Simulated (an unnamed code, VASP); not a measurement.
# CsSnBr3 in VASP and in the unnamed code

```
Cs Sn Br
1.0
     5.87768    0.00000    0.00000
     0.00000    5.87768    0.00000
     0.00000    0.00000    5.87768
Cs Sn Br
1 1 3
Direct
  0.00000 0.00000 0.00000
  0.50000 0.50000 0.50000
  0.00000 0.50000 0.50000
  0.50000 0.50000 0.00000
  0.50000 0.00000 0.50000
```

Change from the starting cell: volume scaled by 1.02.

Alike in both runs: task single point; functional PBEsol; k mesh 5 × 5 × 5; occupations fermi-dirac, width 0.05 eV; no spin polarisation.

```csv
,VASP,unnamed code
version,VASP 6.6.1,unnamed code
potentials or method,"VASP PAW PBE potentials, release 64 (Cs_sv, Sn_d, Br), cutoff 500 eV","all-electron LAPW, scalar-relativistic"
```

VASP gave:

| Quantity | Value |
| --- | --- |
| gap on the k mesh at the Fermi level (eV) | 1.86 |
| least direct gap on the mesh (eV) | 1.86 |
| pressure (GPa) | -1.2 |

Problem. Which values does the unnamed code return?

Solution. gap on the k mesh at the Fermi level (eV): 1.87; least direct gap on the mesh (eV): 1.87; pressure (GPa): -1.2.

VASP's potentials were made for PBE, not for PBEsol. The unnamed code ran all-electron here, and VASP with PAW potentials.

Neither program's run includes spin-orbit coupling.

Run times:

|  | VASP | unnamed code |
| --- | --- | --- |
| wall time | not given | 5.7 s |
| run on | 1 core | 4 threads |
| processor | Intel Xeon 8259CL | AMD EPYC 7R13 (Zen 3) |
| launch command | `mpirun -np 1 vasp_std > vasp.out` | `dft run input.yaml --threads 4 --pin off --max-ram 12288MiB --backend cpu --events-out ev --progress --plain --runs-dir out` |

Each run was timed once on a host shared with other jobs, which can slow it. A time includes anything else that the run computed. The unnamed code was a development build. These times show the scale of the cost.
